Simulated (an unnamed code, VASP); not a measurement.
## Two plane-wave programs on Ta

Contents of INCAR:

```
ALGO = Normal
EDIFF = 1E-6
EDIFFG = -0.025
ENCUT = 600
GGA = PE
IBRION = 2
ISIF = 3
ISMEAR = 0
LASPH = True
LCHARG = False
LREAL = False
LWAVE = False
NELM = 80
NSW = 90
PREC = Accurate
SIGMA = 0.1
```

Contents of KPOINTS:

```
k-points
0
Gamma
  10 10 10
```

Contents of POSCAR:

```
Ta
1.0
    3.3180188621      0.0000000000      0.0000000000
    0.0000000000      3.3180188621      0.0000000000
    0.0000000000      0.0000000000      3.3216350965
Ta
2
Direct
    0.5000000000      0.0000000000      0.7499924323
    0.0000000000      0.5000000000      0.2500075677
```

Input for the unnamed code:

```yaml
crystal:
  lattice:
    - [3.3180188621, 0.0, 0.0]
    - [0.0, 3.3180188621, 0.0]
    - [0.0, 0.0, 3.3216350965]
  atoms:
    - { symbol: Ta, position: [0.5, 0.0, 0.7499924323] }
    - { symbol: Ta, position: [0.0, 0.5, 0.2500075677] }
basis:
  ecutwfc: 420
kpoints:
  mp_grid: { grid: [10, 10, 10] }
hamiltonian:
  xc: pbe
scf:
  occupations: { method: gaussian, width: 0.1 }
output:
  forces: true
  stress: true
  eigenvalues: true
  write_density: true
  write_potential: true
  elf: true
  volumetric_format: npy
relax:
  adjacent_minimum: "off"
  f_tol: 0.025
  max_steps: 70
  cell: { stress_tol: 0.12 }
```

Alike in both runs: task relaxation of cell and atoms; functional PBE; k mesh 10 × 10 × 10; occupations gaussian, width 0.1 eV; no spin polarisation.

|  | VASP | unnamed code |
| --- | --- | --- |
| version | VASP 6.6.1 | unnamed code |
| potentials or method | VASP PAW PBE potentials, release 64 (Ta_pv), cutoff 600 eV | scalar-relativistic, plane waves, PAW |
| valence electrons in the cell | 22 | 26 |

```csv
,VASP,unnamed code,unnamed code less VASP
"gap on the k mesh at the Fermi level, each at its own relaxed structure (eV)",none,none,-
relaxed volume (Å³/atom),18.32,18.31,-0.012
relaxed cell length with the largest relative difference (Å),3.323,3.321,-0.0023
```

A gap of «none» marks a metal or a gap that the smearing closes. VASP's potentials hold 22 valence electrons a cell and the unnamed code's 26, so a difference there can come from the potentials and not from the codes. The unnamed code's warnings: structure snapped to symmetry.

Spin-orbit coupling is off throughout.

Run times:

- unnamed code: 10 s of wall time on 2 threads of an Arm Neoverse V1, started by `dft run input.yaml --threads 2 --pin off --max-ram 5120MiB --backend cpu --events-out ev --progress --plain --runs-dir out`.

Each run was timed once on a shared host, so it is rough. The unnamed code's time covers its whole relaxation, of 4 steps. The unnamed code was a development build. These times show the scale of the cost.
